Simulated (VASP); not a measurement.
# MgS (Fm-3m) in VASP: further runs

MgS is run at these levels: PBEsol, LDA, PBE, r2SCAN; tasks: single point.

All numbers are computed with VASP 6.6.1; they aren't measurements. Logs are shortened: lines on timing, memory, paths and dates and some standing lists are left out, and cuts for length are marked.

**1. The cell of the first run**

The structure is cubic, space group Fm-3m (No. 225). Conventional cell: a = 5.203 Å, b = 5.203 Å, c = 5.203 Å, α = 90.00°, β = 90.00°, γ = 90.00°. Within 3.4 Å of Mg (site symmetry m-3m) lie 6 S at 2.60 Å. Within 3.4 Å of S (site symmetry m-3m) lie 6 Mg at 2.60 Å.

**2. Single point, PBEsol**

INCAR

```
ALGO = Normal
EDIFF = 1E-6
ENCUT = 600
GGA = PS
GGA_COMPAT = False
ISIF = 2
ISMEAR = 0
LASPH = True
LCHARG = False
LREAL = False
LWAVE = False
NBANDS = 11
NELM = 120
PREC = Accurate
SIGMA = 0.01
```

KPOINTS

```
k-points
0
Gamma
  4 4 4
```

POSCAR

```
MgS
1.0
    0.0000000000      2.6015177400      2.6015177400
    2.6015177400      0.0000000000      2.6015177400
    2.6015177400      2.6015177400      0.0000000000
Mg S
1 1
Direct
    0.0000000000      0.0000000000      0.0000000000
    0.5000000000      0.5000000000      0.5000000000
```

Potentials or basis: VASP PAW PBE potentials, release 64 (Mg, S).

Started as:

```sh
> cat potpaw_PBE.64/Mg/POTCAR potpaw_PBE.64/S/POTCAR > POTCAR
> mpirun -np 1 vasp_std > vasp.out
```

OUTCAR:

```text
EDIFF = 1E-6
   ENCUT = 600
   GGA = PS
   ISIF = 2
   ISMEAR = 0
   LASPH = True
   LREAL = False
   NELM = 120
   PREC = Accurate

 ion  position               nearest neighbor table
   1  0.000  0.000  0.000-   2 2.60   2 2.60   2 2.60   2 2.60   2 2.60   2 2.60
   2  0.500  0.500  0.500-   1 2.60   1 2.60   1 2.60   1 2.60   1 2.60   1 2.60

  LATTYP: Found a face centered cubic cell.
 ALAT       =     5.2030354800

  Lattice vectors:

 A1 = (   0.0000000000,   2.6015177400,   2.6015177400)
 A2 = (   2.6015177400,   0.0000000000,   2.6015177400)
 A3 = (   2.6015177400,   2.6015177400,   0.0000000000)

Analysis of symmetry for initial positions (statically):
=====================================================================
 Subroutine PRICEL returns:
 Original cell was already a primitive cell.

 Routine SETGRP: Setting up the symmetry group for a
 face centered cubic supercell.

 Subroutine GETGRP returns: Found 48 space group operations
 (whereof 48 operations were pure point group operations)
 out of a pool of 48 trial point group operations.

The static configuration has the point symmetry O_h .

Analysis of symmetry for dynamics (positions and initial velocities):
=====================================================================
 Subroutine PRICEL returns:
 Original cell was already a primitive cell.

 Routine SETGRP: Setting up the symmetry group for a
 face centered cubic supercell.

 Subroutine GETGRP returns: Found 48 space group operations
 (whereof 48 operations were pure point group operations)
 out of a pool of 48 trial point group operations.

The dynamic configuration has the point symmetry O_h .

 Subroutine INISYM returns: Found 48 space group operations
 (whereof 48 operations are pure point group operations),
 and found     1 'primitive' translations

----------------------------------------------------------------------------------------

                                     Primitive cell

  volume of cell :      35.2136

  direct lattice vectors                    reciprocal lattice vectors
     0.000000000  2.601517740  2.601517740    -0.192195499  0.192195499  0.192195499
     2.601517740  0.000000000  2.601517740     0.192195499 -0.192195499  0.192195499
     2.601517740  2.601517740  0.000000000     0.192195499  0.192195499 -0.192195499

  length of vectors
     3.679101671  3.679101671  3.679101671     0.332892369  0.332892369  0.332892369

  position of ions in fractional coordinates (direct lattice)
     0.000000000  0.000000000  0.000000000
     0.500000000  0.500000000  0.500000000

  ion indices of the primitive-cell ions
   primitive index   ion index
                 1           1
                 2           2

----------------------------------------------------------------------------------------

 KPOINTS: k-points

Automatic generation of k-mesh.
 Grid dimensions read from file:
 generate k-points for:    4    4    4

 Generating k-lattice:

  Cartesian coordinates                     Fractional coordinates (reciprocal lattice)
    -0.048048875  0.048048875  0.048048875     0.250000000  0.000000000  0.000000000
     0.048048875 -0.048048875  0.048048875     0.000000000  0.250000000  0.000000000
     0.048048875  0.048048875 -0.048048875     0.000000000  0.000000000  0.250000000

  Length of vectors
     0.083223092  0.083223092  0.083223092

  Shift w.r.t. Gamma in fractional coordinates (k-lattice)
     0.000000000  0.000000000  0.000000000

 Subroutine IBZKPT returns following result:
 ===========================================

 Found      8 irreducible k-points:

 Following reciprocal coordinates:
            Coordinates               Weight
  0.000000  0.000000  0.000000      1.000000
  0.250000  0.000000  0.000000      8.000000
  0.500000  0.000000  0.000000      4.000000
  0.250000  0.250000  0.000000      6.000000
  0.500000  0.250000  0.000000     24.000000
 -0.250000  0.250000  0.000000     12.000000
  0.500000  0.500000  0.000000      3.000000
 -0.250000  0.500000  0.250000      6.000000
   k-points           NKPTS =      8   k-points in BZ     NKDIM =      8   number of bands    NBANDS=     11
   number of dos      NEDOS =    301   number of ions     NIONS =      2
   total plane-waves  NPLWV =  27000
   dimension x,y,z NGX =    30 NGY =   30 NGZ =   30
   dimension x,y,z NGXF=    60 NGYF=   60 NGZF=   60
   ions per type =               1   1
   NGX,Y,Z   is equivalent  to a cutoff of  13.56, 13.56, 13.56 a.u.
   NGXF,Y,Z  is equivalent  to a cutoff of  27.11, 27.11, 27.11 a.u.
 SYSTEM =  unknown system
   PREC   = accura    normal or accurate (medium, high low for compatibility)
   ISTART =      0    job   : 0-new  1-cont  2-samecut
   ICHARG =      2    charge: 1-file 2-atom 10-const
   ISPIN  =      1    spin polarized calculation?
   LNONCOLLINEAR =      F non collinear calculations
   LSORBIT =      F    spin-orbit coupling
   LASPH  =      T    aspherical Exc in radial PAW
   ENCUT  =  600.0 eV  44.10 Ry    6.64 a.u.   7.35  7.35  7.35*2*pi/ulx,y,z
   NELM   =    120;   NELMIN=  2; NELMDL= -5     # of ELM steps
   EDIFF  = 0.1E-05   stopping-criterion for ELM
   LREAL  =      F    real-space projection
   EDIFFG = 0.1E-04   stopping-criterion for IOM
   NSW    =      0    number of steps for IOM
   IBRION =     -1    ionic relax: 0-MD 1-quasi-New 2-CG
   NFREE  =      0    steps in history (QN), initial steepest desc. (CG)
   ISIF   =      2    stress and relaxation
   ISYM   =      2    0-nonsym 1-usesym 2-fastsym
   POTIM  = 0.5000    time-step for ionic-motion
   TEBEG  =    0.0;   TEEND  =   0.0 temperature during run
   PSTRESS=    0.0 pullay stress
   NELECT =       8.0000    total number of electrons
   NUPDOWN=      -1.0000    fix difference up-down
   EMIN   =  10.00;   EMAX   =-10.00  energy-range for DOS
   EFERMI =   0.00;   METHOD = LEGACY
   ISMEAR =     0;   SIGMA  =   0.01  broadening in eV -4-tet -1-fermi 0-gaus
   EFERMI_NEDOS =   21; number of points for ismear=-14 and -15
   IALGO  =     38    algorithm
   IMIX   =      4    mixing-type and parameters
     AMIX     =   0.40;   BMIX     =  1.00
     AMIX_MAG =   1.60;   BMIX_MAG =  1.00
  volume/ion in A,a.u.               =      17.61       118.82
  Fermi-wavevector in a.u.,A,eV,Ry     =   0.998929  1.887702 13.576703  0.997860
  Thomas-Fermi vector in A             =   2.131185
   LORBIT       =      0    0 simple, 1 ext, 2 COOP (PROOUT), +10 PAW based schemes
   GGA     = PS    functional components
   LHFCALC =     F    Hartree Fock is set to
   AEXX    =    0.0000 exact exchange contribution
   IVDW    =     0    specifies the selected vdW correction
   LEPSILON=     F    determine dielectric tensor
   LRPA    =     F    only Hartree local field effects (RPA)
 non-spin polarized calculation
 Gauss-broadening in eV      SIGMA  =   0.01
  energy-cutoff  :      600.00
  volume of cell :       35.21
 maximum number of plane-waves:      1211
 NGX is ok and might be reduce to    30
   NGX = 15   NGY = 15   NGZ = 15

 number of electron       7.9999999 magnetization

 Free energy of the ion-electron system (eV)
  ---------------------------------------------------
  ext. energy  EPLUGINS =         0.00000000
  ---------------------------------------------------
  free energy    TOTEN  =        -9.02243597 eV

  energy without entropy =       -9.02243597  energy(sigma->0) =       -9.02243597

 E-fermi :   3.8338     XC(G=0):  -9.8301

 val. band max:        3.7071055996   @ k =   0.0000   0.0000   0.0000
 cond. band min:       6.3840077185   @ k =   0.5000   0.5000   0.0000
 fundamental gap:      2.6769021189
 Fermi energy:         3.8337526615

 k-point     1 :       0.0000    0.0000    0.0000
  band No.  band energies     occupation
      1      -8.9789      2.00000
      2       3.7071      2.00000
      3       3.7071      2.00000
      4       3.7071      2.00000
      5       7.2870      0.00000
      6      11.5392      0.00000
      7      11.5392      0.00000
      8      11.5392      0.00000
      9      13.9992      0.00000
     10      13.9992      0.00000
     11      15.9793      0.00000

 k-point     2 :       0.2500    0.0000    0.0000
  band No.  band energies     occupation
      1      -8.4104      2.00000
      2       0.8482      2.00000
      3       3.3788      2.00000
      4       3.3788      2.00000
      5       8.5197      0.00000
      6      11.4231      0.00000
      7      11.4231      0.00000
      8      11.9079      0.00000
      9      13.9028      0.00000
     10      13.9028      0.00000
     11      15.4382      0.00000

 k-point     3 :       0.5000    0.0000    0.0000
  band No.  band energies     occupation
      1      -7.6474      2.00000
      2      -1.2031      2.00000
      3       3.1061      2.00000
      4       3.1061      2.00000
      5       8.0890      0.00000
      6      10.5087      0.00000
      7      10.5087      0.00000
      8      13.7555      0.00000
      9      15.6649      0.00000
     10      18.0863      0.00000
     11      18.0863      0.00000

 k-point     4 :       0.2500    0.2500    0.0000
  band No.  band energies     occupation
      1      -8.2315      2.00000
      2       1.1086      2.00000
      3       2.7162      2.00000
      4       2.7162      2.00000
      5       8.6191      0.00000
      6       9.1682      0.00000
      7      11.8077      0.00000
      8      13.8029      0.00000
      9      13.8029      0.00000
     10      15.0025      0.00000
     11      18.9298      0.00000

 k-point     5 :       0.5000    0.2500    0.0000
  band No.  band energies     occupation
      1      -7.4793      2.00000
      2      -0.4064      2.00000
      3       1.4506      2.00000
      4       2.4788      2.00000
      5       7.9980      0.00000
      6      10.3403      0.00000
      7      12.3894      0.00000
      8      12.5989      0.00000
      9      16.2388      0.00000
     10      18.2622      0.00000
     11      19.1314      0.00000

 k-point     6 :      -0.2500    0.2500    0.0000
  band No.  band energies     occupation
      1      -7.7244      2.00000
      2      -0.0531      2.00000
      3       1.3210      2.00000
      4       3.0646      2.00000
      5       9.2597      0.00000
      6      11.2094      0.00000
      7      11.4740      0.00000
      8      11.5786      0.00000
      9      14.1356      0.00000
     10      17.7547      0.00000
     11      18.7846      0.00000

 k-point     7 :       0.5000    0.5000    0.0000
  band No.  band energies     occupation
      1      -7.2672      2.00000
      2      -0.5674      2.00000
      3       1.9923      2.00000
      4       1.9923      2.00000
      5       6.3840      0.00000
      6       7.9266      0.00000
      7      15.5745      0.00000
      8      16.5115      0.00000
      9      16.9513      0.00000
     10      16.9513      0.00000
     11      19.5492      0.00000

 k-point     8 :      -0.2500    0.5000    0.2500
  band No.  band energies     occupation
      1      -7.2210      2.00000
      2       0.4104      2.00000
      3       0.4104      2.00000
      4       1.3012      2.00000
      5       8.8998      0.00000
      6      11.5365      0.00000
      7      11.5365      0.00000
      8      11.6628      0.00000
      9      17.9125      0.00000
     10      17.9125      0.00000
     11      19.3366      0.00000

------------------------ aborting loop because EDIFF is reached ----------------------------------------

  FORCE on cell =-STRESS in cart. coord.  units (eV):
  Direction    XX          YY          ZZ          XY          YZ          ZX
  --------------------------------------------------------------------------------------
  -------------------------------------------------------------------------------------
  Total       -0.1589360     -0.1589360     -0.1589360     -0.0000000      0.0000000     -0.0000000
  in kB       -7.2314032     -7.2314032     -7.2314032     -0.0000000      0.0000000     -0.0000000
  external PRESSURE =      -7.2314032 kB  Pullay stress =       0.0000000 kB

 VOLUME and BASIS-vectors are now :
 -----------------------------------------------------------------------------
  energy-cutoff  :      600.00
  volume of cell :       35.21
      direct lattice vectors                 reciprocal lattice vectors
     0.000000000  2.601517740  2.601517740    -0.192195499  0.192195499  0.192195499
     2.601517740  0.000000000  2.601517740     0.192195499 -0.192195499  0.192195499
     2.601517740  2.601517740  0.000000000     0.192195499  0.192195499 -0.192195499

 POSITION                                       TOTAL-FORCE (eV/Angst)
 -----------------------------------------------------------------------------------
      0.00000      0.00000      0.00000        -0.000000     -0.000000      0.000000
      2.60152      2.60152      2.60152         0.000000      0.000000      0.000000
 -----------------------------------------------------------------------------------
    total drift:                               -0.000000     -0.000000      0.000000

  FREE ENERGIE OF THE ION-ELECTRON SYSTEM (eV)
  ---------------------------------------------------
  free  energy   TOTEN  =        -9.0224359749 eV

  energy  without entropy=       -9.0224359749  energy(sigma->0) =       -9.02243597
```

Wall time 8.1 s (1 thread of Intel Xeon 8481C, shared host); peak memory 0.16 GiB.

What came out:

| Quantity | Value |
| --- | --- |
| Free energy | -9.0224 eV |
| Pressure | -0.7 GPa |
| Band gap on the k mesh | 2.68 eV (least direct gap 3.58 eV) |

Caveat: the k points lie up to 0.52 Å⁻¹ apart; the PAW data sets were made with another functional, which shifts forces and pressure a little.

**3. Single point, LDA**

INCAR

```
PREC = Accurate
ENCUT = 600
EDIFF = 1E-6
ISMEAR = 0
SIGMA = 0.01
LREAL = F
LASPH = T
NELM = 120
ALGO = Normal
ISIF = 2
LWAVE = F
LCHARG = F
NBANDS = 11
GGA_COMPAT = F
```

KPOINTS

```
Automatic mesh
0
Gamma
  4 4 4
```

POSCAR is that of step 2.

Potentials or basis: VASP PAW LDA potentials, release 64 (Mg, S).

Started as:

```sh
> cat potpaw_LDA.64/Mg/POTCAR potpaw_LDA.64/S/POTCAR > POTCAR
> mpirun -np 1 vasp_std > vasp.out
```

It took 11 s on 1 thread of Intel Xeon 8481C, shared host; peak memory 0.14 GiB.

Results (log left out):

```yaml
Free_energy: -9.5191 eV
Pressure: -3.4 GPa
Band_gap_on_the_k_mesh: 2.53 eV (least direct gap 3.48 eV)
```

Levels at points of the mesh, in eV from the valence-band top:
```csv
k point,band 2,band 3,band 4,band 5,band 6,band 7
"(0.00, 0.00, 0.00)",0.00,0.00,0.00,3.48,7.81,7.81
"(0.50, 0.00, 0.00)",-4.92,-0.60,-0.60,4.35,6.71,6.71
"(0.50, 0.50, 0.00)",-4.27,-1.72,-1.72,2.53,4.23,11.79
```

Caveat: the k points lie up to 0.52 Å⁻¹ apart. A hybrid or GW would open this gap; LDA tends to underestimate it.

**4. Single point, PBE**

INCAR

```
  PREC = Accurate
  ENCUT = 600
  EDIFF = 1E-6
  ISMEAR = 0
  SIGMA = 0.01
  LREAL = False
  LASPH = True
  NELM = 120
  ALGO = Normal
  ISIF = 2
  LWAVE = False
  LCHARG = False
  GGA = PE
  NBANDS = 11
  GGA_COMPAT = False
```

KPOINTS

```
Automatic mesh
0
Gamma
  8 8 8
```

POSCAR is that of step 3.

Potentials or basis: VASP PAW PBE potentials, release 64 (Mg, S).

Started as:

```sh
> cat potpaw_PBE.64/Mg/POTCAR potpaw_PBE.64/S/POTCAR > POTCAR
> mpirun -np 1 vasp_std > vasp.out
```

Run time: 12 s. Hardware: 1 thread of Intel Xeon (Emerald Rapids), shared host; peak memory 0.17 GiB.

Results (log left out):

```
Free energy            : -8.5022 eV
Pressure               : 0.9 GPa
Band gap on the k mesh : 2.78 eV (least direct gap 3.71 eV)
```

Levels at points of the mesh, in eV from the valence-band top:
```csv
k point,band 2,band 3,band 4,band 5,band 6,band 7
"(0.00, 0.00, 0.00)",0.00,0.00,0.00,3.71,7.95,7.95
"(0.50, 0.00, 0.00)",-4.83,-0.59,-0.59,4.55,6.91,6.91
"(0.50, 0.50, 0.00)",-4.19,-1.68,-1.68,2.78,4.40,12.01
```

A k mesh can miss the band edges. PBE gaps usually lie below the measured ones, often by a third to a half.

[end of part 1 of 2]
